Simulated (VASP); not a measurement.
# BaZrO3 (Pm-3m) in VASP: notebook

The runs below take BaZrO3 through single point, with PBE.

Everything below comes from runs of VASP 6.6.1. Logs are shortened: lines on timing, memory, paths and dates and some standing lists are left out, and cuts for length are marked.

## 1. The cell of the first run

It takes space group Pm-3m (No. 221, cubic). The conventional cell has a = 4.227 Å, b = 4.227 Å, c = 4.227 Å, α = 90.00°, β = 90.00°, γ = 90.00°. Within 3.9 Å of Ba (site symmetry m-3m) lie 12 O at 2.99 Å and 8 Zr at 3.66 Å. Within 2.8 Å of O (site symmetry 4/mmm) lie 2 Zr at 2.11 Å. Zr (site symmetry m-3m) has 6 O at 2.11 Å within 2.8 Å.

## 2. Single point, PBE

INCAR reads:

```
SYSTEM = BaZrO3
PREC     = Accurate       ! precision mode
ENCUT    = 600            ! plane-wave cutoff, eV
EDIFF    = 1E-6           ! SCF threshold, eV
ISMEAR   = 0              ! smearing method
SIGMA    = 0.02           ! smearing width, eV
LREAL    = .FALSE.        ! projectors in reciprocal space
LASPH    = .TRUE.         ! aspherical terms in the spheres
NELM     = 120            ! most SCF steps
ALGO     = Normal         ! electronic algorithm
ISIF     = 2              ! what is computed and relaxed
LWAVE    = .FALSE.        ! write WAVECAR
LCHARG   = .FALSE.        ! write CHGCAR
GGA      = PE             ! functional
NBANDS   = 28             ! bands
GGA_COMPAT= .FALSE.
```

KPOINTS reads:

```
Automatic mesh
0
G
  6 6 6
  0 0 0
```

POSCAR reads:

```
BaZrO3
1.0
    4.2272125858      0.0000000000      0.0000000000
    0.0000000000      4.2272125858      0.0000000000
    0.0000000000      0.0000000000      4.2272125858
Ba O Zr
1 3 1
Direct
    0.0000000000      0.0000000000      0.0000000000
    0.5000000000      0.5000000000      0.0000000000
    0.0000000000      0.5000000000      0.5000000000
    0.5000000000      0.0000000000      0.5000000000
    0.5000000000      0.5000000000      0.5000000000
```

Potentials or basis: VASP PAW PBE potentials, release 64 (Ba_sv, O, Zr_sv).

The run is started by

```sh
$ cat potpaw_PBE.64/Ba_sv/POTCAR potpaw_PBE.64/O/POTCAR potpaw_PBE.64/Zr_sv/POTCAR > POTCAR
$ mpirun -np 1 vasp_std > vasp.out
```

OUTCAR:

```text
SYSTEM = BaZrO3
   PREC = Accurate
   ENCUT = 600
   EDIFF = 1E-6
   ISMEAR = 0
   LREAL = .FALSE.
   LASPH = .TRUE.
   NELM = 120
   ISIF = 2
   GGA = PE

 ion  position               nearest neighbor table
   1  0.000  0.000  0.000-   2 2.99   3 2.99   4 2.99   3 2.99   4 2.99   2 2.99   3 2.99   3 2.99
                             2 2.99   4 2.99   4 2.99   2 2.99   5 3.66   5 3.66   5 3.66   5 3.66
   2  0.500  0.500  0.000-   5 2.11   5 2.11   1 2.99   1 2.99   1 2.99   1 2.99
   3  0.000  0.500  0.500-   5 2.11   5 2.11   1 2.99   1 2.99   1 2.99   1 2.99
   4  0.500  0.000  0.500-   5 2.11   5 2.11   1 2.99   1 2.99   1 2.99   1 2.99
   5  0.500  0.500  0.500-   2 2.11   3 2.11   4 2.11   2 2.11   4 2.11   3 2.11   1 3.66   1 3.66
                             1 3.66   1 3.66   1 3.66   1 3.66   1 3.66   1 3.66

  LATTYP: Found a simple cubic cell.
 ALAT       =     4.2272125858

  Lattice vectors:

 A1 = (   4.2272125858,   0.0000000000,   0.0000000000)
 A2 = (   0.0000000000,   4.2272125858,   0.0000000000)
 A3 = (   0.0000000000,   0.0000000000,   4.2272125858)

Analysis of symmetry for initial positions (statically):
=====================================================================
 Subroutine PRICEL returns:
 Original cell was already a primitive cell.

 Routine SETGRP: Setting up the symmetry group for a
 simple cubic supercell.

 Subroutine GETGRP returns: Found 48 space group operations
 (whereof 48 operations were pure point group operations)
 out of a pool of 48 trial point group operations.

The static configuration has the point symmetry O_h .

Analysis of symmetry for dynamics (positions and initial velocities):
=====================================================================
 Subroutine PRICEL returns:
 Original cell was already a primitive cell.

 Routine SETGRP: Setting up the symmetry group for a
 simple cubic supercell.

 Subroutine GETGRP returns: Found 48 space group operations
 (whereof 48 operations were pure point group operations)
 out of a pool of 48 trial point group operations.

The dynamic configuration has the point symmetry O_h .

 Subroutine INISYM returns: Found 48 space group operations
 (whereof 48 operations are pure point group operations),
 and found     1 'primitive' translations

----------------------------------------------------------------------------------------

                                     Primitive cell

  volume of cell :      75.5374

  direct lattice vectors                    reciprocal lattice vectors
     4.227212586  0.000000000  0.000000000     0.236562505  0.000000000  0.000000000
     0.000000000  4.227212586  0.000000000     0.000000000  0.236562505  0.000000000
     0.000000000  0.000000000  4.227212586     0.000000000  0.000000000  0.236562505

  length of vectors
     4.227212586  4.227212586  4.227212586     0.236562505  0.236562505  0.236562505

  position of ions in fractional coordinates (direct lattice)
     0.000000000  0.000000000  0.000000000
     0.500000000  0.500000000  0.000000000
     0.000000000  0.500000000  0.500000000
     0.500000000  0.000000000  0.500000000
     0.500000000  0.500000000  0.500000000

  ion indices of the primitive-cell ions
   primitive index   ion index
                 1           1
                 2           2
                 3           3
                 4           4
                 5           5

----------------------------------------------------------------------------------------

 KPOINTS: Automatic mesh

Automatic generation of k-mesh.
 Grid dimensions read from file:
 generate k-points for:    6    6    6

 Generating k-lattice:

  Cartesian coordinates                     Fractional coordinates (reciprocal lattice)
     0.039427084  0.000000000  0.000000000     0.166666667  0.000000000  0.000000000
     0.000000000  0.039427084  0.000000000     0.000000000  0.166666667  0.000000000
     0.000000000  0.000000000  0.039427084     0.000000000  0.000000000  0.166666667

  Length of vectors
     0.039427084  0.039427084  0.039427084

  Shift w.r.t. Gamma in fractional coordinates (k-lattice)
     0.000000000  0.000000000  0.000000000

 Subroutine IBZKPT returns following result:
 ===========================================

 Found     20 irreducible k-points:

 Following reciprocal coordinates:
            Coordinates               Weight
  0.000000  0.000000  0.000000      1.000000
  0.166667  0.000000  0.000000      6.000000
  0.333333  0.000000  0.000000      6.000000
  0.500000  0.000000  0.000000      3.000000
  0.166667  0.166667  0.000000     12.000000
  0.333333  0.166667  0.000000     24.000000
[... 12 lines left out ...]
  0.500000  0.500000  0.333333      6.000000
  0.500000  0.500000  0.500000      1.000000
   k-points           NKPTS =     20   k-points in BZ     NKDIM =     20   number of bands    NBANDS=     28
   number of dos      NEDOS =    301   number of ions     NIONS =      5
   total plane-waves  NPLWV =  46656
   dimension x,y,z NGX =    36 NGY =   36 NGZ =   36
   dimension x,y,z NGXF=    72 NGYF=   72 NGZF=   72
   ions per type =               1   3   1
   NGX,Y,Z   is equivalent  to a cutoff of  14.16, 14.16, 14.16 a.u.
   NGXF,Y,Z  is equivalent  to a cutoff of  28.32, 28.32, 28.32 a.u.
 SYSTEM =  BaZrO3
   PREC   = accura    normal or accurate (medium, high low for compatibility)
   ISTART =      0    job   : 0-new  1-cont  2-samecut
   ICHARG =      2    charge: 1-file 2-atom 10-const
   ISPIN  =      1    spin polarized calculation?
   LNONCOLLINEAR =      F non collinear calculations
   LSORBIT =      F    spin-orbit coupling
   LASPH  =      T    aspherical Exc in radial PAW
   ENCUT  =  600.0 eV  44.10 Ry    6.64 a.u.   8.44  8.44  8.44*2*pi/ulx,y,z
   NELM   =    120;   NELMIN=  2; NELMDL= -5     # of ELM steps
   EDIFF  = 0.1E-05   stopping-criterion for ELM
   LREAL  =      F    real-space projection
   EDIFFG = 0.1E-04   stopping-criterion for IOM
   NSW    =      0    number of steps for IOM
   IBRION =     -1    ionic relax: 0-MD 1-quasi-New 2-CG
   NFREE  =      0    steps in history (QN), initial steepest desc. (CG)
   ISIF   =      2    stress and relaxation
   ISYM   =      2    0-nonsym 1-usesym 2-fastsym
   POTIM  = 0.5000    time-step for ionic-motion
   TEBEG  =    0.0;   TEEND  =   0.0 temperature during run
   PSTRESS=    0.0 pullay stress
   NELECT =      40.0000    total number of electrons
   NUPDOWN=      -1.0000    fix difference up-down
   EMIN   =  10.00;   EMAX   =-10.00  energy-range for DOS
   EFERMI =   0.00;   METHOD = LEGACY
   ISMEAR =     0;   SIGMA  =   0.02  broadening in eV -4-tet -1-fermi 0-gaus
   EFERMI_NEDOS =   21; number of points for ismear=-14 and -15
   IALGO  =     38    algorithm
   IMIX   =      4    mixing-type and parameters
     AMIX     =   0.40;   BMIX     =  1.00
     AMIX_MAG =   1.60;   BMIX_MAG =  1.00
  volume/ion in A,a.u.               =      15.11       101.95
  Fermi-wavevector in a.u.,A,eV,Ry     =   1.324466  2.502877 23.867470  1.754210
  Thomas-Fermi vector in A             =   2.453998
   LORBIT       =      0    0 simple, 1 ext, 2 COOP (PROOUT), +10 PAW based schemes
   GGA     = PE    functional components
   LHFCALC =     F    Hartree Fock is set to
   AEXX    =    0.0000 exact exchange contribution
   IVDW    =     0    specifies the selected vdW correction
   LEPSILON=     F    determine dielectric tensor
   LRPA    =     F    only Hartree local field effects (RPA)
 non-spin polarized calculation
 Gauss-broadening in eV      SIGMA  =   0.02
  energy-cutoff  :      600.00
  volume of cell :       75.54
 maximum number of plane-waves:      2560
 NGX is ok and might be reduce to    36
   NGX = 17   NGY = 17   NGZ = 17

 number of electron      40.0000022 magnetization

 Free energy of the ion-electron system (eV)
  ---------------------------------------------------
  ext. energy  EPLUGINS =         0.00000000
  ---------------------------------------------------
  free energy    TOTEN  =       -41.73101565 eV

  energy without entropy =      -41.73101565  energy(sigma->0) =      -41.73101565

 E-fermi :   3.7982     XC(G=0): -10.6424

 val. band max:        3.6073428011   @ k =   0.5000   0.5000   0.5000
 cond. band min:       6.7405373967   @ k =   0.0000   0.0000   0.0000
 fundamental gap:      3.1331945956
 Fermi energy:         3.7981963882

 k-point     1 :       0.0000    0.0000    0.0000
  band No.  band energies     occupation
      1     -43.5717      2.00000
      2     -21.7869      2.00000
      3     -21.6991      2.00000
      4     -21.6991      2.00000
      5     -21.6991      2.00000
      6     -12.7192      2.00000
[... 20 lines left out ...]
     27      10.7869      0.00000
     28      10.7869      0.00000

 k-point     2 :       0.1667    0.0000    0.0000
  band No.  band energies     occupation
      1     -43.5710      2.00000
      2     -21.8704      2.00000
      3     -21.6976      2.00000
      4     -21.6976      2.00000
      5     -21.6585      2.00000
      6     -12.7189      2.00000
[... 20 lines left out ...]
     27      10.7874      0.00000
     28      11.6178      0.00000

 k-point     3 :       0.3333    0.0000    0.0000
  band No.  band energies     occupation
      1     -43.5696      2.00000
      2     -21.9937      2.00000
      3     -21.6946      2.00000
      4     -21.6946      2.00000
      5     -21.6170      2.00000
      6     -12.8078      2.00000
[... 20 lines left out ...]
     27      11.0938      0.00000
     28      11.1894      0.00000

 k-point     4 :       0.5000    0.0000    0.0000
  band No.  band energies     occupation
      1     -43.5688      2.00000
      2     -22.0490      2.00000
      3     -21.6931      2.00000
      4     -21.6931      2.00000
      5     -21.6006      2.00000
      6     -12.8605      2.00000
[... 454 lines left out ...]
     27      11.7146      0.00000
     28      12.3849      0.00000

 k-point    19 :       0.5000    0.5000    0.3333
  band No.  band energies     occupation
      1     -43.5639      2.00000
      2     -21.9070      2.00000
      3     -21.9070      2.00000
      4     -21.8526      2.00000
      5     -21.6810      2.00000
      6     -11.8369      2.00000
[... 20 lines left out ...]
     27      11.9691      0.00000
     28      12.7003      0.00000

 k-point    20 :       0.5000    0.5000    0.5000
  band No.  band energies     occupation
      1     -43.5632      2.00000
      2     -21.9050      2.00000
      3     -21.9050      2.00000
      4     -21.9050      2.00000
      5     -21.6729      2.00000
      6     -11.5784      2.00000
[... 20 lines left out ...]
     27      12.5844      0.00000
     28      12.5844      0.00000

------------------------ aborting loop because EDIFF is reached ----------------------------------------

  FORCE on cell =-STRESS in cart. coord.  units (eV):
  Direction    XX          YY          ZZ          XY          YZ          ZX
  --------------------------------------------------------------------------------------
  -------------------------------------------------------------------------------------
  Total        0.3711346      0.3711346      0.3711346     -0.0000000     -0.0000000     -0.0000000
  in kB        7.8719040      7.8719040      7.8719040     -0.0000000     -0.0000000     -0.0000000
  external PRESSURE =       7.8719040 kB  Pullay stress =       0.0000000 kB

 VOLUME and BASIS-vectors are now :
 -----------------------------------------------------------------------------
  energy-cutoff  :      600.00
  volume of cell :       75.54
      direct lattice vectors                 reciprocal lattice vectors
     4.227212586  0.000000000  0.000000000     0.236562505  0.000000000  0.000000000
     0.000000000  4.227212586  0.000000000     0.000000000  0.236562505  0.000000000
     0.000000000  0.000000000  4.227212586     0.000000000  0.000000000  0.236562505

 POSITION                                       TOTAL-FORCE (eV/Angst)
 -----------------------------------------------------------------------------------
      0.00000      0.00000      0.00000         0.000000      0.000000      0.000000
      2.11361      2.11361      0.00000         0.000000      0.000000      0.000000
      0.00000      2.11361      2.11361         0.000000      0.000000      0.000000
      2.11361      0.00000      2.11361         0.000000      0.000000      0.000000
      2.11361      2.11361      2.11361         0.000000      0.000000      0.000000
 -----------------------------------------------------------------------------------
    total drift:                                0.000000      0.000000      0.000000

  FREE ENERGIE OF THE ION-ELECTRON SYSTEM (eV)
  ---------------------------------------------------
  free  energy   TOTEN  =       -41.7310156480 eV

  energy  without entropy=      -41.7310156480  energy(sigma->0) =      -41.73101565
```

Wall time 41 s (1 thread of Intel Xeon 8481C, shared host); peak memory 0.23 GiB.

What came out:

```
Free energy            : -41.7310 eV
Pressure               : 0.8 GPa
Band gap on the k mesh : 3.13 eV (least direct gap 3.38 eV)
```

Levels at points of the mesh, in eV from the valence-band top:
| k point | band 18 | band 19 | band 20 | band 21 | band 22 | band 23 |
| --- | --- | --- | --- | --- | --- | --- |
| (0.00, 0.00, 0.00) | -0.25 | -0.25 | -0.25 | 3.13 | 3.13 | 3.13 |
| (0.50, 0.00, 0.00) | -1.61 | -0.49 | -0.49 | 3.55 | 5.54 | 5.54 |
| (0.50, 0.50, 0.00) | -0.93 | -0.85 | -0.07 | 5.52 | 5.52 | 6.31 |
| (0.50, 0.50, 0.50) | 0.00 | 0.00 | 0.00 | 5.88 | 5.88 | 5.88 |

Caveat: spin-orbit coupling is left out, which moves the levels of the heavy elements. A k mesh can miss the band edges.

## 3. Single point, PBE

INCAR reads:

```
  PREC = Accurate
  ENCUT = 600
  EDIFF = 1E-6
  ISMEAR = 0
  SIGMA = 0.02
  LREAL = False
  LASPH = True
  NELM = 120
  ALGO = Normal
  ISIF = 2
  LWAVE = False
  LCHARG = False
  GGA = PE
  NBANDS = 28
  GGA_COMPAT = False
```

KPOINTS reads:

```
Automatic mesh
0
Gamma
  6 6 6
```

POSCAR is that of step 2.

Potentials or basis: VASP PAW PBE potentials, release 64 (Ba_sv, O, Zr_sv).

The run is started by

```sh
$ cat potpaw_PBE.64/Ba_sv/POTCAR potpaw_PBE.64/O/POTCAR potpaw_PBE.64/Zr_sv/POTCAR > POTCAR
$ mpirun -np 1 vasp_std > vasp.out
```

It took 18 s on 1 thread of Intel Xeon 8481C, shared host; peak memory 0.23 GiB.

It converged, with:

| Item | Value |
| --- | --- |
| Free energy | -41.7310 eV |
| Pressure | 0.8 GPa |
| Band gap on the k mesh | 3.13 eV (least direct gap 3.38 eV) |

Levels at points of the mesh, in eV from the valence-band top:
```tsv
k point	band 16	band 17	band 18	band 19	band 20	band 21	band 22	band 23	band 24	band 25
(0.00, 0.00, 0.00)	-0.95	-0.95	-0.25	-0.25	-0.25	3.13	3.13	3.13	4.62	4.62
(0.50, 0.00, 0.00)	-1.69	-1.69	-1.61	-0.49	-0.49	3.55	5.54	5.54	6.34	6.56
(0.50, 0.50, 0.00)	-2.32	-0.93	-0.93	-0.85	-0.07	5.52	5.52	6.31	6.34	7.51
(0.50, 0.50, 0.50)	-2.52	-2.52	0.00	0.00	0.00	5.88	5.88	5.88	6.78	6.78
```

Caveat: spin-orbit coupling is left out, which moves the levels of the heavy elements.
